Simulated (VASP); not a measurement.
# Al (P6_3/mmc) in VASP: further runs

Al is run at these levels: PBEsol; tasks: relaxation of shape and atoms at fixed volume, single point.

Program: VASP 6.6.1. These are calculated values, not measurements. Logs are shortened: lines on timing, memory, paths and dates and some standing lists are left out, and cuts for length are marked.

## 1. The cell of the first run

The structure is hexagonal, space group P6_3/mmc (No. 194). The conventional cell has a = 2.262 Å, b = 2.262 Å, c = 3.680 Å, α = 90.00°, β = 90.00°, γ = 120.00°. Al (site symmetry -6m2) has 12 Al at 2.26 Å within 3.0 Å.

This isn't the form of Al at room conditions, which is fcc.

## 2. Relaxation of shape and atoms at fixed volume, PBEsol

INCAR reads:

```
SYSTEM = Al
ALGO = Normal
EDIFF = 1E-7
EDIFFG = -0.005
ENCUT = 500
GGA = PS
GGA_COMPAT = .FALSE.
IBRION = 2
ISIF = 4
ISMEAR = -1
LASPH = .TRUE.
LCHARG = .FALSE.
LREAL = .FALSE.
LWAVE = .FALSE.
NELM = 120
NELMIN = 4
NSW = 50
PREC = Accurate
SIGMA = 0.05
```

KPOINTS reads:

```
k-points
0
G
  17 17 9
  0 0 0
```

POSCAR reads:

```
Al
1.0
    2.2621460631      0.0000000000      0.0000000000
   -1.1310730316      1.9590759577      0.0000000000
    0.0000000000      0.0000000000      3.6800825271
Al
2
Direct
    0.3333333333      0.6666666667      0.2500000000
    0.6666666667      0.3333333333      0.7500000000
```

Potentials or basis: VASP PAW PBE potentials, release 64 (Al).

Run with:

```bash
> cat potpaw_PBE.64/Al/POTCAR > POTCAR
> mpirun -np 1 vasp_std > vasp.out
```

OUTCAR:

```text
SYSTEM = Al
   EDIFF = 1E-7
   EDIFFG = -0.005
   ENCUT = 500
   GGA = PS
   IBRION = 2
   ISIF = 4
   ISMEAR = -1
   LASPH = .TRUE.
   LREAL = .FALSE.
   NELM = 120
   NELMIN = 4
   NSW = 50
   PREC = Accurate

 ion  position               nearest neighbor table
   1  0.333  0.667  0.250-   2 2.26   2 2.26   2 2.26   2 2.26   2 2.26   2 2.26   2 3.20   2 3.20
                             2 3.20   2 3.20   2 3.20   2 3.20
   2  0.667  0.333  0.750-   1 2.26   1 2.26   1 2.26   1 2.26   1 2.26   1 2.26   1 3.20   1 3.20
                             1 3.20   1 3.20   1 3.20   1 3.20

  LATTYP: Found a hexagonal cell.
 ALAT       =     2.2621460631
 C/A-ratio  =     1.6268103051

  Lattice vectors:

 A1 = (   2.2621460631,   0.0000000000,   0.0000000000)
 A2 = (  -1.1310730316,   1.9590759577,   0.0000000000)
 A3 = (   0.0000000000,   0.0000000000,   3.6800825271)

Analysis of symmetry for initial positions (statically):
=====================================================================
 Subroutine PRICEL returns:
 Original cell was already a primitive cell.

 Routine SETGRP: Setting up the symmetry group for a
 hexagonal supercell.

 Subroutine GETGRP returns: Found 24 space group operations
 (whereof 12 operations were pure point group operations)
 out of a pool of 24 trial point group operations.

The static configuration has the point symmetry D_3d.
 The point group associated with its full space group is D_6h.

Analysis of symmetry for dynamics (positions and initial velocities):
=====================================================================
 Subroutine PRICEL returns:
 Original cell was already a primitive cell.

 Routine SETGRP: Setting up the symmetry group for a
 hexagonal supercell.

 Subroutine GETGRP returns: Found 24 space group operations
 (whereof 12 operations were pure point group operations)
 out of a pool of 24 trial point group operations.

The dynamic configuration has the point symmetry D_3d.
 The point group associated with its full space group is D_6h.

 Subroutine INISYM returns: Found 24 space group operations
 (whereof 12 operations are pure point group operations),
 and found     1 'primitive' translations

----------------------------------------------------------------------------------------

                                     Primitive cell

  volume of cell :      16.3091

  direct lattice vectors                    reciprocal lattice vectors
     2.262146063  0.000000000  0.000000000     0.442058104  0.255222365  0.000000000
    -1.131073032  1.959075958  0.000000000     0.000000000  0.510444731  0.000000000
     0.000000000  0.000000000  3.680082527     0.000000000  0.000000000  0.271733037

  length of vectors
     2.262146063  2.262146063  3.680082527     0.510444731  0.510444731  0.271733037

  position of ions in fractional coordinates (direct lattice)
     0.333333333  0.666666667  0.250000000
     0.666666667  0.333333333  0.750000000

  ion indices of the primitive-cell ions
   primitive index   ion index
                 1           1
                 2           2

----------------------------------------------------------------------------------------

 KPOINTS: k-points

Automatic generation of k-mesh.
 Grid dimensions read from file:
 generate k-points for:   17   17    9

 Generating k-lattice:

  Cartesian coordinates                     Fractional coordinates (reciprocal lattice)
     0.026003418  0.015013080  0.000000000     0.058823529 -0.000000000  0.000000000
     0.000000000  0.030026161  0.000000000     0.000000000  0.058823529  0.000000000
     0.000000000  0.000000000  0.030192560     0.000000000  0.000000000  0.111111111

  Length of vectors
     0.030026161  0.030026161  0.030192560

  Shift w.r.t. Gamma in fractional coordinates (k-lattice)
     0.000000000  0.000000000  0.000000000

 Subroutine IBZKPT returns following result:
 ===========================================

 Found    165 irreducible k-points:

 Following reciprocal coordinates:
            Coordinates               Weight
  0.000000  0.000000  0.000000      1.000000
  0.058824 -0.000000  0.000000      6.000000
  0.117647  0.000000  0.000000      6.000000
  0.176471 -0.000000  0.000000      6.000000
  0.235294  0.000000  0.000000      6.000000
  0.294118 -0.000000  0.000000      6.000000
[... 16 lines left out ...]
  0.411765  0.117647  0.000000     12.000000
  0.176471  0.176471  0.000000      6.000000
 [... further k-points ...]
   k-points           NKPTS =    165   k-points in BZ     NKDIM =    165   number of bands    NBANDS=      7
   number of dos      NEDOS =    301   number of ions     NIONS =      2
   total plane-waves  NPLWV =   7168
   dimension x,y,z NGX =    16 NGY =   16 NGZ =   28
   dimension x,y,z NGXF=    32 NGYF=   32 NGZF=   56
   ions per type =               2
   NGX,Y,Z   is equivalent  to a cutoff of  11.76, 11.76, 12.65 a.u.
   NGXF,Y,Z  is equivalent  to a cutoff of  23.52, 23.52, 25.30 a.u.
 SYSTEM =  Al
   PREC   = accura    normal or accurate (medium, high low for compatibility)
   ISTART =      0    job   : 0-new  1-cont  2-samecut
   ICHARG =      2    charge: 1-file 2-atom 10-const
   ISPIN  =      1    spin polarized calculation?
   LNONCOLLINEAR =      F non collinear calculations
   LSORBIT =      F    spin-orbit coupling
   LASPH  =      T    aspherical Exc in radial PAW
   ENCUT  =  500.0 eV  36.75 Ry    6.06 a.u.   4.12  4.12  6.71*2*pi/ulx,y,z
   NELM   =    120;   NELMIN=  4; NELMDL= -5     # of ELM steps
   EDIFF  = 0.1E-06   stopping-criterion for ELM
   LREAL  =      F    real-space projection
   EDIFFG = -.5E-02   stopping-criterion for IOM
   NSW    =     50    number of steps for IOM
   IBRION =      2    ionic relax: 0-MD 1-quasi-New 2-CG
   NFREE  =      1    steps in history (QN), initial steepest desc. (CG)
   ISIF   =      4    stress and relaxation
   ISYM   =      2    0-nonsym 1-usesym 2-fastsym
   POTIM  = 0.5000    time-step for ionic-motion
   TEBEG  =    0.0;   TEEND  =   0.0 temperature during run
   PSTRESS=    0.0 pullay stress
   NELECT =       6.0000    total number of electrons
   NUPDOWN=      -1.0000    fix difference up-down
   EMIN   =  10.00;   EMAX   =-10.00  energy-range for DOS
   EFERMI =   0.00;   METHOD = LEGACY
   ISMEAR =    -1;   SIGMA  =   0.05  broadening in eV -4-tet -1-fermi 0-gaus
   EFERMI_NEDOS =   21; number of points for ismear=-14 and -15
   IALGO  =     38    algorithm
   IMIX   =      4    mixing-type and parameters
     AMIX     =   0.40;   BMIX     =  1.00
     AMIX_MAG =   1.60;   BMIX_MAG =  1.00
  volume/ion in A,a.u.               =       8.15        55.03
  Fermi-wavevector in a.u.,A,eV,Ry     =   1.173047  2.216737 18.722152  1.376039
  Thomas-Fermi vector in A             =   2.309466
   LORBIT       =      0    0 simple, 1 ext, 2 COOP (PROOUT), +10 PAW based schemes
   GGA     = PS    functional components
   LHFCALC =     F    Hartree Fock is set to
   AEXX    =    0.0000 exact exchange contribution
   IVDW    =     0    specifies the selected vdW correction
   LEPSILON=     F    determine dielectric tensor
   LRPA    =     F    only Hartree local field effects (RPA)
 conjugate gradient relaxation of ions
 non-spin polarized calculation
  energy-cutoff  :      500.00
  volume of cell :       16.31
 maximum number of plane-waves:       428
   NGX =  9   NGY =  9   NGZ = 13

--------------------------------------- Ionic step        1  -------------------------------------------

 number of electron       6.0000000 magnetization

 Free energy of the ion-electron system (eV)
  ---------------------------------------------------
  ext. energy  EPLUGINS =         0.00000000
  ---------------------------------------------------
  free energy    TOTEN  =        -1.57734977 eV

  energy without entropy =       -1.57247847  energy(sigma->0) =       -1.57491412

------------------------ aborting loop because EDIFF is reached ----------------------------------------

  FORCE on cell =-STRESS in cart. coord.  units (eV):
  Direction    XX          YY          ZZ          XY          YZ          ZX
  --------------------------------------------------------------------------------------
  -------------------------------------------------------------------------------------
  Total       23.5331253     23.5331253     23.5095956     -0.0000000      0.0000000      0.0000000
  in kB     2311.8556476   2311.8556475   2309.5441342     -0.0000001      0.0000000      0.0000000
  external PRESSURE =    2311.0851431 kB  Pullay stress =       0.0000000 kB
[... 57 lines left out ...]
  energy  without entropy=       -1.5725094772  energy(sigma->0) =       -1.57492944

--------------------------------------- Ionic step        3  -------------------------------------------

 number of electron       6.0000000 magnetization

 Free energy of the ion-electron system (eV)
  ---------------------------------------------------
  ext. energy  EPLUGINS =         0.00000000
  ---------------------------------------------------
  free energy    TOTEN  =        -1.57735212 eV

  energy without entropy =       -1.57249542  energy(sigma->0) =       -1.57492377

 E-fermi :  17.4803     XC(G=0): -13.1613

 val. band max:       17.4620529622   @ k =   0.4118   0.1176   0.0000
 cond. band min:      17.4813743451   @ k =   0.2353   0.1765   0.2222
 fundamental gap:      0.0193213829
 Fermi energy:        17.4802566709

 k-point     1 :       0.0000    0.0000    0.0000
  band No.  band energies     occupation
      1       0.8340      2.00000
      2      10.0920      2.00000
      3      12.1035      2.00000
      4      32.8070      0.00000
      5      32.8070      0.00000
      6      33.9891      0.00000
      7      34.7393      0.00000
[... 221 lines left out ...]
 k-point    24 :       0.1765    0.1765    0.0000
  band No.  band energies     occupation
      1       4.3215      2.00000
      2      13.0346      2.00000
      3      14.7619      2.00000
      4      19.7685      0.00000
      5      22.7293      0.00000
      6      28.2245      0.00000
      7      28.9692      0.00000

 [... further k-points ...]
[... 5 lines left out ...]
  --------------------------------------------------------------------------------------
  -------------------------------------------------------------------------------------
  Total       23.5250257     23.5250257     23.5249626     -0.0000000      0.0000000      0.0000000
  in kB     2311.0599532   2311.0599532   2311.0537569     -0.0000001      0.0000000      0.0000000
  external PRESSURE =    2311.0578878 kB  Pullay stress =       0.0000000 kB
[... 17 lines left out ...]
  FREE ENERGIE OF THE ION-ELECTRON SYSTEM (eV)
  ---------------------------------------------------
  free  energy   TOTEN  =        -1.5773521243 eV

  energy  without entropy=       -1.5724954176  energy(sigma->0) =       -1.57492377

 reached required accuracy - stopping structural energy minimisation
```

Run time: 16 s. Hardware: 1 thread of Intel Xeon (Emerald Rapids), shared host; peak memory 0.13 GiB.

What came out:

```
Free energy               : -1.5774 eV
Energy gained by relaxing : 0.0 meV/atom
Ionic steps               : 3
Pressure after relaxing   : 231.1 GPa
Band gap on the k mesh    : zero (bands 3 and 4 overlap by 8.31 eV)
```

Final structure:
```
CELL_PARAMETERS angstrom
2.26235 0.00000 0.00000
-1.13117 1.95925 0.00000
0.00000 0.00000 3.67943
ATOMIC_POSITIONS crystal
Al 0.33333 0.66667 0.25000
Al 0.66667 0.33333 0.75000
```

Caveat: the PAW data sets were made with another functional, which shifts forces and pressure a little.

## 3. Single point, PBEsol

This run uses another cell than the first one, of 14.68 Å³/atom.

INCAR reads:

```
SYSTEM = Al
ALGO = Normal ; EDIFF = 1E-6
ENCUT = 500 ; GGA = PS
GGA_COMPAT = .FALSE. ; ISIF = 2
ISMEAR = -1 ; LASPH = .TRUE.
LCHARG = .FALSE. ; LREAL = .FALSE.
LWAVE = .FALSE. ; NBANDS = 10
NELM = 120 ; PREC = Accurate
SIGMA = 0.05
```

KPOINTS is that of step 2.

POSCAR reads:

```
Al
1.0
    2.7496754636      0.0000000000      0.0000000000
   -1.3748377318      2.3812888036      0.0000000000
    0.0000000000      0.0000000000      4.4834101721
Al
2
Direct
    0.3333333333      0.6666666667      0.2500000000
    0.6666666667      0.3333333333      0.7500000000
```

Potentials or basis: VASP PAW PBE potentials, release 64 (Al).

Run with:

```bash
> cat potpaw_PBE.64/Al/POTCAR > POTCAR
> mpirun -np 1 vasp_std > vasp.out
```

Run time: 19 s. Hardware: 1 thread of Intel Xeon (Emerald Rapids), shared host; peak memory 0.16 GiB.

It converged, with:

- Free energy: -8.0257 eV
- Pressure: 10.6 GPa
- Band gap on the k mesh: zero (bands 3 and 4 overlap by 6.69 eV)

Levels at points of the mesh, in eV from the Fermi level:
```tsv
k point	band 1	band 2	band 3	band 4	band 5	band 6	band 7	band 8
(0.00, 0.00, 0.00)	-12.00	-5.09	-4.57	11.49	11.49	11.56	11.56	12.67
```

Caveat: the cell stands under pressure; the PAW data sets were made with another functional, which shifts forces and pressure a little.

## 4. Relaxation of shape and atoms at fixed volume, PBEsol

This run uses another cell than the first one, of 6.52 Å³/atom.

INCAR reads:

```
SYSTEM = Al
PREC     = Accurate       ! precision mode
ENCUT    = 500            ! plane-wave cutoff, eV
EDIFF    = 1E-7           ! SCF threshold, eV
ISMEAR   = -1             ! smearing method
SIGMA    = 0.05           ! smearing width, eV
LREAL    = .False.        ! projectors in reciprocal space
LASPH    = .True.         ! aspherical terms in the spheres
NELM     = 120            ! most SCF steps
ALGO     = Normal         ! electronic algorithm
ISIF     = 4              ! what is computed and relaxed
LWAVE    = .False.        ! write WAVECAR
LCHARG   = .False.        ! write CHGCAR
GGA      = PS             ! functional
IBRION   = 2              ! ionic algorithm
NSW      = 50             ! ionic steps
EDIFFG   = -0.005         ! ionic threshold
GGA_COMPAT= .False.      
NELMIN   = 4
```

KPOINTS reads:

```
Automatic mesh
0
Gamma
  17 17 9
  0 0 0
```

POSCAR reads:

```
Al
1.0
    2.0999903813      0.0000000000      0.0000000000
   -1.0499951906      1.8186450179      0.0000000000
    0.0000000000      0.0000000000      3.4162859929
Al
2
Direct
    0.3333333333      0.6666666667      0.2500000000
    0.6666666667      0.3333333333      0.7500000000
```

Run with:

```bash
> cat potpaw_PBE.64/Al/POTCAR > POTCAR
> mpirun -np 1 vasp_std > vasp.out
```

Wall time 14 s (1 thread of Intel Xeon 8481C, shared host); peak memory 0.12 GiB.

Results (log left out):

```yaml
Free_energy: 5.2458 eV
Energy_gained_by_relaxing: 0.3 meV/atom
Ionic_steps: 3
Pressure_after_relaxing: 471.5 GPa
Band_gap_on_the_k_mesh: zero (bands 3 and 4 overlap by 9.04 eV)
```

The path:
| step | energy change (eV) | largest force (eV/Å) | pressure (GPa) | volume (Å³) |
| --- | --- | --- | --- | --- |
| 1 | 0.0000 | 0.0000 | 471.62 | 13.05 |
| 2 | 0.0017 | 0.0000 | 471.41 | 13.05 |
| 3 | -0.0005 | 0.0000 | 471.54 | 13.05 |

Final structure:
```
Al
1.0
     2.10245    0.00000    0.00000
    -1.05122    1.82077    0.00000
     0.00000    0.00000    3.40830
Al
2
Cartesian
  0.0000 1.2138 0.8521
  1.0512 0.6069 2.5562
```

Levels at points of the mesh, in eV from the Fermi level:
```csv
k point,band 1,band 2,band 3,band 4,band 5,band 6,band 7
"(0.00, 0.00, 0.00)",-18.42,-7.97,-5.57,17.01,17.01,18.38,19.78
```

Caveat: the PAW data sets were made with another functional, which shifts forces and pressure a little.

## 5. The runs side by side

| task | cell | gap on the mesh (eV) | pressure (GPa) |
| --- | --- | --- | --- |
| relaxation of shape and atoms at fixed volume | relaxed from a = 2.262, b = 2.262, c = 3.680 Å, angles 90.0, 90.0, 120.0°, 2 atoms | none | 231.1 |
| single point | a = 2.750, b = 2.750, c = 4.483 Å, angles 90.0, 90.0, 120.0°, 2 atoms | none | 10.6 |
| relaxation of shape and atoms at fixed volume | relaxed from a = 2.100, b = 2.100, c = 3.416 Å, angles 90.0, 90.0, 120.0°, 2 atoms | none | 471.5 |

Alike in all rows: level PBEsol; potentials or basis VASP PAW PBE potentials, release 64 (Al); no spin polarisation; k mesh 17 × 17 × 9; cutoff (eV) 500; smearing fermi-dirac 0.05 eV.

Caveats: the PAW data sets were made with another functional, which shifts forces and pressure a little; the cell stands under pressure (at least some runs).

Total energies depend on the potentials used, so only differences within one code and one set of settings carry meaning.

The gap in the log of VASP goes by the Fermi energy; the results here count the filled bands.